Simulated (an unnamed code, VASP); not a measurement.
# Two plane-wave programs on CaO

Contents of INCAR:

```
SYSTEM = CaO
PREC = Accurate
ENCUT = 520
EDIFF = 1E-7
ISMEAR = -1
SIGMA = 0.02
LREAL = .False.
LASPH = .True.
NELM = 80
ALGO = Normal
ISIF = 2
LWAVE = .False.
LCHARG = .False.
GGA = PE
NBANDS = 24
```

Contents of KPOINTS:

```
Automatic mesh
0
Gamma
  12 12 4
  0 0 0
```

File POSCAR:

```
CaO
1.0
    3.3199366349      0.0000000000      0.0000000000
   -1.6599683174      2.8751494648      0.0000000000
    0.0000000000      0.0000000000      6.0271122287
Ca O
2 2
Direct
    0.0000000000      0.0000000000      0.0000000000
    0.0000000000      0.0000000000      0.5000000000
    0.3333333333      0.6666666667      0.2500000000
    0.6666666667      0.3333333333      0.7500000000
```

Input for the unnamed code:

```yaml
crystal:
  lattice:
    - [3.3199366349, 0.0, 0.0]
    - [-1.6599683174, 2.8751494648, 0.0]
    - [0.0, 0.0, 6.0271122287]
  atoms:
    - { symbol: Ca, position: [0.0, 0.0, 0.0] }
    - { symbol: Ca, position: [0.0, 0.0, 0.5] }
    - { symbol: O, position: [0.3333333333, 0.6666666667, 0.25] }
    - { symbol: O, position: [0.6666666667, 0.3333333333, 0.75] }
kpoints:
  mp_grid: { grid: [12, 12, 4] }
  band_path:
    path:
      - [0.0, 0.0, 0.0]
      - [0.5, 0.0, 0.0]
      - [0.3333333333, 0.3333333333, 0.0]
      - [0.0, 0.0, 0.5]
      - [0.5, 0.0, 0.5]
      - [0.3333333333, 0.3333333333, 0.5]
    npoints: 1
hamiltonian:
  xc: pbe
scf:
  occupations: { method: fermi_dirac, width: 0.02 }
  n_extra_bands: 5
output:
  forces: true
  stress: true
  eigenvalues: true
```

Change from the starting cell: uniaxial_z strain +3.7%.

Alike in both runs: task single point; functional PBE; k mesh 12 × 12 × 4; occupations fermi-dirac, width 0.02 eV; no spin polarisation.

|  | VASP | unnamed code |
| --- | --- | --- |
| version | VASP 6.6.1 | unnamed code |
| potentials or method | VASP PAW PBE potentials, release 64 (Ca_sv, O) | plane waves, PAW |
| plane-wave cutoff (eV) | 520 | 420 |
| valence electrons in the cell | 32 | 32 |

The unnamed code gave:

| Quantity | Value |
| --- | --- |
| gap on the k mesh at the Fermi level (eV) | 3.56 |
| pressure (GPa) | -1.4 |
| traceless stress, the component that is largest in VASP (GPa) | -5.89 |

Task: Estimate VASP's values.

Result: gap on the k mesh at the Fermi level (eV): 3.54; pressure (GPa): -0.9; traceless stress, the component that is largest in VASP (GPa): -5.79.
